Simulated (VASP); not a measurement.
# Al2O (P1) in VASP: relaxation of cell and atoms with PBE

Aim: the relaxation of cell and atoms of Al2O with PBE.

Program: VASP 6.6.1. These are calculated values, not measurements. Logs are shortened: lines on timing, memory, paths and dates and some standing lists are left out, and cuts for length are marked.

### Step 1. The cell of the first run

The typed cell holds 12 atoms: a = 3.430 Å, b = 6.898 Å, c = 9.220 Å, α = 92.33°, β = 89.42°, γ = 90.06°.

### Step 2. Relaxation of cell and atoms, PBE

Input file INCAR:

```
  ALGO = Normal
  EDIFF = 1E-7
  EDIFFG = -0.025
  ENCUT = 800
  GGA = PE
  GGA_COMPAT = F
  IBRION = 2
  ISIF = 3
  ISMEAR = 0
  KPAR = 8
  LASPH = T
  LCHARG = F
  LREAL = F
  LWAVE = F
  NELM = 120
  NELMIN = 4
  NSW = 80
  PREC = Accurate
  SIGMA = 0.2
```

Input file KPOINTS:

```
k-points
0
Gamma
  6 4 4
```

Input file POSCAR:

```
Al2O
1.0
    0.0015483999     -3.4302248658     -0.0174423244
   -6.8962539682      0.0030967998      0.1395234805
    0.1880874759     -0.0470269630     -9.2183583515
Al O
8 4
Direct
    1.0831694255      0.9817285968      0.7152170293
    0.9893194129      0.4967990523      0.7431767134
    0.0254131056      1.0301272580      0.2740575860
    0.9231027780      0.5150795409      0.2496879444
    0.5143142745      0.5053387675      0.4805106871
    0.4972376543     -0.0351978353      0.5015342940
    0.9484165377      0.7502319611     -0.0265212559
    1.0420016731      0.2507430883      0.0240599723
    0.4865598689      0.7317285575     -0.0078713193
    0.4781818509      0.2624395554      0.0019436108
    0.4981515572      0.7416942195      0.5086083277
    0.5141318614      0.2692872380      0.5355964102
```

Potentials or basis: VASP PAW PBE potentials, release 64 (Al, O).

Launch:

```sh
> cat potpaw_PBE.64/Al/POTCAR potpaw_PBE.64/O/POTCAR > POTCAR
> mpirun -np 8 vasp_std > vasp.out
```

OUTCAR:

```text
EDIFF = 1E-7
   EDIFFG = -0.025
   ENCUT = 800
   GGA = PE
   IBRION = 2
   ISIF = 3
   ISMEAR = 0
   LASPH = T
   LREAL = F
   NELM = 120
   NELMIN = 4
   NSW = 80
   PREC = Accurate

 ion  position               nearest neighbor table
   1  0.083  0.982  0.715-   6 2.42   6 2.83   7 2.95   8 3.34
   2  0.989  0.497  0.743-   7 2.70   5 2.94   5 3.01   8 3.16
   3  0.025  0.030  0.274-   6 2.71   6 2.81   8 2.81   7 3.33
   4  0.923  0.515  0.250-   5 2.54   8 2.74   5 2.96   7 3.07
   5  0.514  0.505  0.481-  11 1.64  12 1.73   4 2.54   2 2.94   4 2.96   2 3.01   6 3.17
   6  0.497  0.965  0.502-  11 1.54  12 2.11   1 2.42   3 2.71   3 2.81   1 2.83   5 3.17
   7  0.948  0.750  0.973-   9 1.60   9 1.86   2 2.70   1 2.95   4 3.07   3 3.33
   8  0.042  0.251  0.024-  10 1.51  10 1.95   4 2.74   3 2.81   2 3.16   1 3.34
   9  0.487  0.732  0.992-   7 1.60   7 1.86
  10  0.478  0.262  0.002-   8 1.51   8 1.95
  11  0.498  0.742  0.509-   6 1.54   5 1.64
  12  0.514  0.269  0.536-   5 1.73   6 2.11

  LATTYP: Found a triclinic cell.
 ALAT       =     9.2203969074
 B/A-ratio  =     0.7480877442
 C/A-ratio  =     0.3720305748
 COS(alpha) =     0.0010031123
 COS(beta)  =     0.0101931622
 COS(gamma) =     0.0406203437

  Lattice vectors:

 A1 = (   0.1880874759,  -0.0470269630,  -9.2183583515)
 A2 = (   6.8962539682,  -0.0030967998,  -0.1395234805)
 A3 = (   0.0015483999,  -3.4302248658,  -0.0174423244)

Analysis of symmetry for initial positions (statically):
=====================================================================
 Subroutine PRICEL returns:
 Original cell was already a primitive cell.

 Routine SETGRP: Setting up the symmetry group for a
 triclinic supercell.

 Subroutine GETGRP returns: Found  1 space group operations
 (whereof  1 operations were pure point group operations)
 out of a pool of  2 trial point group operations.

The static configuration has the point symmetry C_1 .

Analysis of symmetry for dynamics (positions and initial velocities):
=====================================================================
 Subroutine PRICEL returns:
 Original cell was already a primitive cell.

 Routine SETGRP: Setting up the symmetry group for a
 triclinic supercell.

 Subroutine GETGRP returns: Found  1 space group operations
 (whereof  1 operations were pure point group operations)
 out of a pool of  2 trial point group operations.

The dynamic configuration has the point symmetry C_1 .

 Subroutine INISYM returns: Found  1 space group operations
 (whereof  1 operations are pure point group operations),
 and found     1 'primitive' translations

----------------------------------------------------------------------------------------

                                     Primitive cell

  volume of cell :     217.9710

  direct lattice vectors                    reciprocal lattice vectors
     0.001548400 -3.430224866 -0.017442324    -0.000100867 -0.291533675  0.001485185
    -6.896253968  0.003096800  0.139523480    -0.145066161 -0.000050433 -0.002959611
     0.188087476 -0.047026963 -9.218358351    -0.002195443  0.000550856 -0.108526790

  length of vectors
     3.430269561  6.897665923  9.220396907     0.291537475  0.145096358  0.108550392

  position of ions in fractional coordinates (direct lattice)
     0.083169426  0.981728597  0.715217029
     0.989319413  0.496799052  0.743176713
     0.025413106  0.030127258  0.274057586
     0.923102778  0.515079541  0.249687944
     0.514314275  0.505338767  0.480510687
     0.497237654  0.964802165  0.501534294
     0.948416538  0.750231961  0.973478744
     0.042001673  0.250743088  0.024059972
     0.486559869  0.731728557  0.992128681
     0.478181851  0.262439555  0.001943611
     0.498151557  0.741694219  0.508608328
     0.514131861  0.269287238  0.535596410

  ion indices of the primitive-cell ions
   primitive index   ion index
                 1           1
                 2           2
                 3           3
                 4           4
                 5           5
                 6           6
                 7           7
                 8           8
                 9           9
                10          10
                11          11
                12          12

----------------------------------------------------------------------------------------

 KPOINTS: k-points

Automatic generation of k-mesh.
 Grid dimensions read from file:
 generate k-points for:    6    4    4

 Generating k-lattice:

  Cartesian coordinates                     Fractional coordinates (reciprocal lattice)
    -0.000016811 -0.048588946  0.000247531     0.166666667  0.000000000  0.000000000
    -0.036266540 -0.000012608 -0.000739903     0.000000000  0.250000000  0.000000000
    -0.000548861  0.000137714 -0.027131697    -0.000000000  0.000000000  0.250000000

  Length of vectors
     0.048589579  0.036274089  0.027137598

  Shift w.r.t. Gamma in fractional coordinates (k-lattice)
     0.000000000  0.000000000  0.000000000

 Subroutine IBZKPT returns following result:
 ===========================================

 Found     52 irreducible k-points:

 Following reciprocal coordinates:
            Coordinates               Weight
  0.000000  0.000000  0.000000      1.000000
  0.166667  0.000000  0.000000      2.000000
  0.333333  0.000000  0.000000      2.000000
  0.500000  0.000000  0.000000      1.000000
  0.000000  0.250000  0.000000      2.000000
  0.166667  0.250000  0.000000      2.000000
[... 16 lines left out ...]
  0.333333  0.250000  0.250000      2.000000
  0.500000  0.250000  0.250000      2.000000
 [... further k-points ...]
   k-points           NKPTS =     52   k-points in BZ     NKDIM =     52   number of bands    NBANDS=     31
   number of dos      NEDOS =    301   number of ions     NIONS =     12
   total plane-waves  NPLWV = 184320
   dimension x,y,z NGX =    32 NGY =   64 NGZ =   90
   dimension x,y,z NGXF=    64 NGYF=  128 NGZF=  180
   ions per type =               8   4
   NGX,Y,Z   is equivalent  to a cutoff of  15.51, 15.43, 16.23 a.u.
   NGXF,Y,Z  is equivalent  to a cutoff of  31.02, 30.85, 32.45 a.u.
 SYSTEM =  unknown system
   PREC   = accura    normal or accurate (medium, high low for compatibility)
   ISTART =      0    job   : 0-new  1-cont  2-samecut
   ICHARG =      2    charge: 1-file 2-atom 10-const
   ISPIN  =      1    spin polarized calculation?
   LNONCOLLINEAR =      F non collinear calculations
   LSORBIT =      F    spin-orbit coupling
   LASPH  =      T    aspherical Exc in radial PAW
   ENCUT  =  800.0 eV  58.80 Ry    7.67 a.u.   7.91 15.91 21.26*2*pi/ulx,y,z
   NELM   =    120;   NELMIN=  4; NELMDL= -5     # of ELM steps
   EDIFF  = 0.1E-06   stopping-criterion for ELM
   LREAL  =      F    real-space projection
   EDIFFG = -.3E-01   stopping-criterion for IOM
   NSW    =     80    number of steps for IOM
   IBRION =      2    ionic relax: 0-MD 1-quasi-New 2-CG
   NFREE  =      1    steps in history (QN), initial steepest desc. (CG)
   ISIF   =      3    stress and relaxation
   ISYM   =      2    0-nonsym 1-usesym 2-fastsym
   POTIM  = 0.5000    time-step for ionic-motion
   TEBEG  =    0.0;   TEEND  =   0.0 temperature during run
   PSTRESS=    0.0 pullay stress
   NELECT =      48.0000    total number of electrons
   NUPDOWN=      -1.0000    fix difference up-down
   EMIN   =  10.00;   EMAX   =-10.00  energy-range for DOS
   EFERMI =   0.00;   METHOD = LEGACY
   ISMEAR =     0;   SIGMA  =   0.20  broadening in eV -4-tet -1-fermi 0-gaus
   EFERMI_NEDOS =   21; number of points for ismear=-14 and -15
   IALGO  =     38    algorithm
   IMIX   =      4    mixing-type and parameters
     AMIX     =   0.40;   BMIX     =  1.00
     AMIX_MAG =   1.60;   BMIX_MAG =  1.00
  volume/ion in A,a.u.               =      18.16       122.58
  Fermi-wavevector in a.u.,A,eV,Ry     =   0.988604  1.868190 13.297486  0.977338
  Thomas-Fermi vector in A             =   2.120142
   LORBIT       =      0    0 simple, 1 ext, 2 COOP (PROOUT), +10 PAW based schemes
   GGA     = PE    functional components
   LHFCALC =     F    Hartree Fock is set to
   AEXX    =    0.0000 exact exchange contribution
   IVDW    =     0    specifies the selected vdW correction
   LEPSILON=     F    determine dielectric tensor
   LRPA    =     F    only Hartree local field effects (RPA)
 conjugate gradient relaxation of ions
 non-spin polarized calculation
 Gauss-broadening in eV      SIGMA  =   0.20
  energy-cutoff  :      800.00
  volume of cell :      217.97
 maximum number of plane-waves:     11233
   NGX = 15   NGY = 31   NGZ = 43

--------------------------------------- Ionic step        1  -------------------------------------------

 number of electron      47.9999998 magnetization

 Free energy of the ion-electron system (eV)
  ---------------------------------------------------
  ext. energy  EPLUGINS =         0.00000000
  ---------------------------------------------------
  free energy    TOTEN  =       -55.15116629 eV

  energy without entropy =      -54.98656265  energy(sigma->0) =      -55.06886447

------------------------ aborting loop because EDIFF is reached ----------------------------------------

  FORCE on cell =-STRESS in cart. coord.  units (eV):
  Direction    XX          YY          ZZ          XY          YZ          ZX
  --------------------------------------------------------------------------------------
  -------------------------------------------------------------------------------------
  Total        9.6425714      9.6087139      3.6246457      0.9325550     -6.1474819     -0.3277269
  in kB       70.8768902     70.6280233     26.6426457      6.8546652    -45.1865360     -2.4089285
  external PRESSURE =      56.0491864 kB  Pullay stress =       0.0000000 kB
[... 1770 lines left out ...]
     30       8.7898      0.00000
     31       9.1387      0.00000

 [... further k-points ...]

[... ionic steps 4 to 64 ...]

--------------------------------------- Ionic step       65  -------------------------------------------

 number of electron      48.0000000 magnetization

------------------------ aborting loop because EDIFF is reached ----------------------------------------

  FORCE on cell =-STRESS in cart. coord.  units (eV):
  Direction    XX          YY          ZZ          XY          YZ          ZX
  --------------------------------------------------------------------------------------
  -------------------------------------------------------------------------------------
  Total       -0.0007367      0.0026703      0.0040545     -0.0602769      0.0889798     -0.0034139
  in kB       -0.0077652      0.0281458      0.0427352     -0.6353258      0.9378578     -0.0359831
  external PRESSURE =       0.0210386 kB  Pullay stress =       0.0000000 kB
[... 77 lines left out ...]
  energy  without entropy=      -66.9583788211  energy(sigma->0) =      -66.98314018

--------------------------------------- Ionic step       67  -------------------------------------------

 number of electron      48.0000000 magnetization

 Free energy of the ion-electron system (eV)
  ---------------------------------------------------
  ext. energy  EPLUGINS =         0.00000000
  ---------------------------------------------------
  free energy    TOTEN  =       -67.00814683 eV

  energy without entropy =      -66.95877125  energy(sigma->0) =      -66.98345904

 E-fermi :   8.7639     XC(G=0): -10.5699

 val. band max:        8.7623414173   @ k =  -0.3333   0.5000   0.2500
 cond. band min:       8.7863054283   @ k =  -0.1667   0.2500   0.5000
 fundamental gap:      0.0239640110
 Fermi energy:         8.7639120312

 k-point     1 :       0.0000    0.0000    0.0000
  band No.  band energies     occupation
      1     -13.4424      2.00000
      2     -13.4062      2.00000
      3     -12.4762      2.00000
      4     -12.4551      2.00000
      5      -2.4556      2.00000
      6      -0.9502      2.00000
[... 846 lines left out ...]
  FREE ENERGIE OF THE ION-ELECTRON SYSTEM (eV)
  ---------------------------------------------------
  free  energy   TOTEN  =       -67.0081468310 eV

  energy  without entropy=      -66.9587712479  energy(sigma->0) =      -66.98345904

 reached required accuracy - stopping structural energy minimisation
```

Wall time 1.5 h (8 MPI ranks of Intel Xeon Platinum 8488C (Sapphire Rapids), shared host); peak memory 0.87 GiB.

What came out:

```
Free energy                           : -67.0081 eV
Relaxed volume                        : 12.66 Å³/atom
Relaxed cell                          : a = 2.885 Å, b = 5.869 Å, c = 10.762 Å, α = 97.91°, β = 97.58°, γ = 119.98°
Space group after relaxing (to 0.1 Å) : P-6m2 (No. 187)
Pressure after relaxing               : 0.0 GPa
Largest force after relaxing          : 0.018 eV/Å
Band gap on the k mesh                : zero (bands 24 and 25 overlap by 2.06 eV)
```

Forces in eV/Å, atoms in the order of the input:
```
Al  -0.010 -0.006 -0.011
Al   0.003 -0.002  0.003
Al  -0.002  0.005 -0.004
Al   0.004  0.016  0.001
Al   0.012 -0.007  0.003
Al   0.003 -0.006  0.005
Al  -0.017  0.000 -0.005
Al  -0.001 -0.002 -0.003
O   -0.005  0.000  0.003
O   -0.004 -0.009  0.003
O    0.006  0.004  0.003
O    0.010  0.006  0.003
```

Final structure:
```
Al O
1.0
     0.80835   -2.75525    0.27753
    -5.65555    1.46729    0.55255
     0.64406    0.59582  -10.72600
Al O
8 4
Cartesian
  -4.9660 1.7241 -7.4911
  -2.1399 0.9898 -7.7694
  0.5620 -2.2197 -2.4032
  -2.2660 -1.4886 -2.1272
  -2.1584 -0.1966 -4.5472
  -4.9861 0.5368 -4.2711
  -4.3915 1.1374 0.0156
  -1.5648 0.4050 -0.2611
  -2.4105 0.7030 -9.8125
  0.4169 -0.0291 -10.0894
  -3.8891 -0.7461 -5.1720
  -1.0617 -1.4798 -5.4482
```

Caveat: the volume moved by over 15 % at a fixed basis, so the end points are rough.

The gap in the log of VASP goes by the Fermi energy; the results here count the filled bands.